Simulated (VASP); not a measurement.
Zr2S3:

```
CELL_PARAMETERS angstrom
3.30941 -4.48892 0.00000
3.30941 4.48892 0.00000
0.00000 0.00000 6.76734
ATOMIC_POSITIONS crystal
Zr 0.42680 0.57320 0.83710
Zr 0.57320 0.42680 0.33710
Zr 0.89430 0.10570 0.11450
Zr 0.10570 0.89430 0.61450
S 0.38730 0.06630 0.00000
S 0.61270 0.93370 0.50000
S 0.93370 0.61270 0.00000
S 0.06630 0.38730 0.50000
S 0.20590 0.79410 0.15770
S 0.79410 0.20590 0.65770
```

* Program: VASP 6.6.1
* Task: relaxation of cell and atoms
* Functional: PBE
* Potentials or basis: VASP PAW PBE potentials, release 64 (Zr_sv, S)
* Cutoff: 600 eV
* k mesh: 4 × 4 × 4
* Occupations: gaussian, width 0.1 eV
* Spin: no spin polarisation

At the start: pressure -0.4 GPa; volume 20.11 Å³/atom.

Q: Where does the relaxation end?

A: Over 45 steps the energy falls by 1487.9 meV/atom and the volume is 22.77 Å³/atom (+13.2 %); space group Cmc2_1 (No. 36, to 0.1 Å) before and after.

Step by step:
```csv
step,energy change (eV),largest force (eV/Å),pressure (GPa),volume (Å³)
1,0.0000,6.8110,-0.39,201.07
3,-7.6303,1.6328,-6.04,197.55
5,-8.8938,2.2812,9.25,178.08
7,-9.9115,1.5916,8.57,182.32
9,-11.0875,1.8174,0.22,201.54
11,-11.6267,0.8921,-1.55,206.97
13,-12.1325,0.6553,0.44,207.64
15,-12.4850,1.1174,-0.27,212.69
17,-13.3754,1.0908,-3.90,223.26
19,-13.7250,1.5641,-0.30,215.44
21,-14.0737,0.8840,1.40,212.94
23,-14.2378,0.9376,-1.95,222.51
25,-14.4044,0.5186,0.20,220.65
27,-14.4560,0.4480,0.53,221.54
29,-14.5224,0.3782,-0.10,224.56
31,-14.5986,0.3474,-0.01,226.32
33,-14.6941,0.4801,-0.13,228.19
35,-14.7844,0.2942,-0.24,227.94
37,-14.8243,0.2094,0.51,226.45
39,-14.8655,0.1401,0.06,228.25
41,-14.8733,0.0911,-0.31,229.01
43,-14.8764,0.0957,0.02,228.04
45,-14.8785,0.0326,-0.06,227.67
```

Final structure:
```
Zr S
1.0
     3.97163   -3.36432    0.00000
     3.97163    3.36432    0.00000
     0.00000    0.00000    8.51957
Zr S
4 6
Direct
  0.52056 0.47944 0.77361
  0.47944 0.52056 0.27361
  0.86219 0.13781 0.03857
  0.13781 0.86219 0.53857
  0.33559 0.27949 0.02254
  0.66441 0.72051 0.52254
  0.72051 0.66441 0.02254
  0.27949 0.33559 0.52254
  0.12062 0.87938 0.25203
  0.87938 0.12062 0.75203
```

Caveat: a cell axis changed by over 15 % at a fixed basis, so the end point is rough.

The PBE cell relaxation behind this (10 atoms in its input) took 84 min (wall time) on one MPI rank of Intel Xeon 6975P-C (Granite Rapids). The command was `mpirun -np 1 vasp_std > vasp.out`. The host was shared, so the time is rough.
